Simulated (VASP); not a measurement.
Input of a VASP 6.6.1 run:

The input INCAR:

```
SYSTEM = CsGa3Se2O6F6
PREC = Accurate
ENCUT = 520
EDIFF = 1E-6
ISMEAR = -1
SIGMA = 0.02
LREAL = Auto
LASPH = .TRUE.
NELM = 80
ALGO = Normal
ISIF = 2
LWAVE = .FALSE.
LCHARG = .FALSE.
GGA = PE
NBANDS = 162
```

File KPOINTS:

```
Automatic mesh
0
G
  3 3 2
  0 0 0
```

Contents of POSCAR:

```
CsGa3Se2O6F6
1.0
    7.1876000000      0.0000000000      0.0000000000
   -3.5938000000      6.2246441922      0.0000000000
    0.0000000000      0.0000000000     11.8681000000
Cs Ga Se O F
2 6 4 12 12
Direct
    0.6666666667      0.3333333333      0.0762750020
    0.3333333333      0.6666666667      0.5762750020
    0.6671933373      0.8335966686      0.2702245231
    0.8335966686      0.6671933373      0.7702245231
    0.1664033314      0.8335966686      0.2702245231
    0.3328066627      0.1664033314      0.7702245231
    0.1664033314      0.3328066627      0.2702245231
    0.8335966686      0.1664033314      0.7702245231
    0.0000000000      0.0000000000      0.4857424954
    0.0000000000      0.0000000000      0.9857424954
    0.3333333333      0.6666666667      0.0523006792
    0.6666666667      0.3333333333      0.5523006792
    0.7487659655      0.8743829828      0.4245980981
    0.8743829828      0.7487659655      0.9245980981
    0.1256170172      0.8743829828      0.4245980981
    0.2512340345      0.1256170172      0.9245980981
    0.1256170172      0.2512340345      0.4245980981
    0.8743829828      0.1256170172      0.9245980981
    0.5841697851      0.7920848925      0.1130002997
    0.7920848925      0.5841697851      0.6130002997
    0.2079151075      0.7920848925      0.1130002997
    0.4158302149      0.2079151075      0.6130002997
    0.2079151075      0.4158302149      0.1130002997
    0.7920848925      0.2079151075      0.6130002997
    0.8705458315      0.7410916630      0.2284543719
    0.1294541685      0.8705458315      0.7284543719
    0.2589083370      0.1294541685      0.2284543719
    0.1294541685      0.2589083370      0.7284543719
    0.8705458315      0.1294541685      0.2284543719
    0.7410916630      0.8705458315      0.7284543719
    0.4629979163      0.9259958327      0.3081299816
    0.5370020837      0.4629979163      0.8081299816
    0.0740041673      0.5370020837      0.3081299816
    0.5370020837      0.0740041673      0.8081299816
    0.4629979163      0.5370020837      0.3081299816
    0.9259958327      0.4629979163      0.8081299816
```

Potentials or basis: VASP PAW PBE potentials, release 64 (Cs_sv, Ga_d, Se, O, F).

Run with:

```console
$ cat potpaw_PBE.64/Cs_sv/POTCAR potpaw_PBE.64/Ga_d/POTCAR potpaw_PBE.64/Se/POTCAR potpaw_PBE.64/O/POTCAR potpaw_PBE.64/F/POTCAR > POTCAR
$ mpirun -np 1 vasp_std > vasp.out
```

Question: What does it give for the pressure?

Answer: 4.0 GPa.

Question: What does it give for the band gap on the k mesh?

Answer: 4.96 eV.

Forces in eV/Å, atoms in the order of the input:
```
Cs   0.000  0.000  0.006
Cs   0.000  0.000  0.006
Ga   0.007  0.004  0.024
Ga   0.000  0.008  0.024
Ga  -0.007  0.004  0.024
Ga  -0.007 -0.004  0.024
Ga   0.000 -0.008  0.024
Ga   0.007 -0.004  0.024
Se   0.000  0.000  0.272
Se   0.000  0.000  0.272
Se   0.000  0.000 -0.279
Se   0.000  0.000 -0.279
O   -0.118 -0.068 -0.057
O    0.000 -0.136 -0.057
O    0.118 -0.068 -0.057
O    0.118  0.068 -0.057
O    0.000  0.136 -0.057
O   -0.118  0.068 -0.057
O    0.128  0.074  0.046
O    0.000  0.148  0.046
O   -0.128  0.074  0.046
O   -0.128 -0.074  0.046
O    0.000 -0.148  0.046
O    0.128 -0.074  0.046
F    0.000 -0.036 -0.036
F    0.031 -0.018 -0.036
F    0.031  0.018 -0.036
F    0.000  0.036 -0.036
F   -0.031  0.018 -0.036
F   -0.031 -0.018 -0.036
F    0.000  0.042  0.024
F   -0.036  0.021  0.024
F   -0.036 -0.021  0.024
F    0.000 -0.042  0.024
F    0.036 -0.021  0.024
F    0.036  0.021  0.024
```

Caveat: the cell stands under pressure; spin-orbit coupling is left out, which moves the levels of the heavy elements. Expect the measured gap to be larger: semilocal functionals such as PBE lack the derivative discontinuity.

Run time: the PBE single point behind this (36 atoms in its input) took 21 min of wall time on one MPI rank of virtual AMD Turin. The host was shared with other jobs, which can slow a run.
